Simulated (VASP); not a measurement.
Input of a VASP 6.6.1 run:

The input INCAR:

```
ALGO = Normal ; EDIFF = 1E-6
EFERMI = MIDGAP ; ENCUT = 460
GGA = RP ; GGA_COMPAT = F
ISMEAR = 0 ; LASPH = T
LCHARG = F ; LREAL = F
LWAVE = F ; NBANDS = 31
NELM = 120 ; PREC = Accurate
SIGMA = 0.03
```

The input KPOINTS:

```
Automatic mesh
0
Gamma
  5 5 5
  0 0 0
```

File KPOINTS_OPT:

```
path GXMGRX,MR
12
line-mode
reciprocal
 0.0000000000  0.0000000000  0.0000000000  G
 0.0000000000  0.5000000000  0.0000000000  X

 0.0000000000  0.5000000000  0.0000000000  X
 0.5000000000  0.5000000000  0.0000000000  M

 0.5000000000  0.5000000000  0.0000000000  M
 0.0000000000  0.0000000000  0.0000000000  G

 0.0000000000  0.0000000000  0.0000000000  G
 0.5000000000  0.5000000000  0.5000000000  R

 0.5000000000  0.5000000000  0.5000000000  R
 0.0000000000  0.5000000000  0.0000000000  X

 0.5000000000  0.5000000000  0.0000000000  M
 0.5000000000  0.5000000000  0.5000000000  R
```

Contents of POSCAR:

```
KMgF3
1.0
    3.9859000000      0.0000000000      0.0000000000
    0.0000000000      3.9859000000      0.0000000000
    0.0000000000      0.0000000000      3.9859000000
K Mg F
1 1 3
Direct
    0.5000000000      0.5000000000      0.5000000000
    0.0000000000      0.0000000000      0.0000000000
    0.0000000000      0.0000000000      0.5000000000
    0.0000000000      0.5000000000      0.0000000000
    0.5000000000      0.0000000000      0.0000000000
```

Potentials or basis: VASP PAW PBE potentials, release 64 (K_sv, Mg, F).

Launch:

```bash
$ cat potpaw_PBE.64/K_sv/POTCAR potpaw_PBE.64/Mg/POTCAR potpaw_PBE.64/F/POTCAR > POTCAR
$ mpirun -np 1 vasp_std > vasp.out
```

(1) Predict the band gap along the path.

(2) Estimate the band gap on the k mesh.

(3) What does it give for the pressure?

Results:

(1) 7.61 eV (least direct gap 7.93 eV).

(2) 7.67 eV (least direct gap 7.93 eV).

(3) 6.3 GPa.

Caveat: the cutoff is under 1.25 times the usual one of these potentials, so pressure, stress and relaxed cells hold a basis-set (Pulay) error; the cell stands under pressure; the PAW data sets were made with another functional, which shifts forces and pressure a little.

Cost: the RPBE band structure behind this (5 atoms in its input) took 54 s on one MPI rank of Intel Xeon Platinum 8488C (Sapphire Rapids). The host was shared with other jobs, which can slow a run.
